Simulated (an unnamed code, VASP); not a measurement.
# Na2H5 in VASP and in the unnamed code

```xyz
7
Lattice="-2.7909 2.7909 3.3159 2.7909 -2.7909 3.3159 2.7909 2.7909 -3.3159" Properties=species:S:1:pos:R:3 pbc="T T T"
Na    0.0000    2.7909    1.6579
Na    2.7909    0.0000    1.6579
H     0.0000    4.3468    0.0000
H     0.0000    1.2349    0.0000
H     1.2349    0.0000    0.0000
H     4.3468    0.0000    0.0000
H     0.0000    0.0000    0.0000
```

Alike in both runs: functional PBE; k mesh 10 × 10 × 10; occupations gaussian, width 0.1 eV; no spin polarisation.

The unnamed code relaxed the structure, and its values are those at the end. VASP's run is a single point on that final structure, the one shown.

```csv
,VASP,unnamed code
version,VASP 6.6.1,unnamed code
potentials or method,"VASP PAW PBE potentials, release 64 (Na_pv, H)","scalar-relativistic, plane waves, PAW"
plane-wave cutoff (eV),520,420
valence electrons in the cell,19,23
```

```csv
,VASP,unnamed code,unnamed code less VASP
gap on the k mesh at the Fermi level (eV),none,none,-
pressure (GPa),0.0,0.0,+0.07
```

A gap of «none» marks a metal or a gap that the smearing closes. The functional is the same, so the differences come from potentials, cutoffs and numerics. VASP's potentials hold 19 valence electrons a cell and the unnamed code's 23, so a difference there can come from the potentials and not from the codes.

Cost of the runs:

- unnamed code: 36 s of wall time on 1 thread of an Arm Neoverse V2, started by `dft run input.yaml --threads 1 --pin off --max-ram 2560MiB --backend cpu --events-out ev --progress --plain --runs-dir out`.

Each run was timed once on a host shared with other jobs, which can slow it. The unnamed code's time covers its whole relaxation, of 4 steps. The unnamed code was a development build. These times show the scale of the cost.
